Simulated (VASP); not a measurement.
Ti, 16 atoms in the cell. It takes space group P6_3/mmc (No. 194, hexagonal). Conventional cell: a = 2.939 Å, b = 2.939 Å, c = 4.649 Å, α = 90.00°, β = 90.00°, γ = 120.00°. Within 3.8 Å of Ti (site symmetry -6m2) lie 12 Ti at 2.88 to 2.94 Å. 

| Property | Result |
| --- | --- |
| Program | VASP 6.6.1 |
| Task | single point |
| Functional | PBEsol |
| Potentials or basis | VASP PAW PBE potentials, release 64 (Ti_sv) |
| Cutoff | 500 eV |
| k mesh | 4 × 4 × 2 |
| Occupations | methfessel-paxton, width 0.1 eV |
| Spin | no spin polarisation |
| Dipole correction | no |
| Further INCAR settings | ALGO = Normal; EDIFF = 1e-06; NBANDS = 110 |

Potentials or basis: VASP PAW PBE potentials, release 64 (Ti_sv).

Run with:

```console
$ cat potpaw_PBE.64/Ti_sv/POTCAR > POTCAR
$ mpirun -np 1 vasp_std > vasp.out
```

Hardware: 1 thread of Oxide Virtual Turin-like Processor, on a shared host.

Q: How long does it take, and how much memory?

A: Wall time 7.1 min on 1 thread of Oxide Virtual Turin-like Processor, with other jobs on the host, peak memory 0.44 GiB. Counts: scf iterations 16, k points 8.
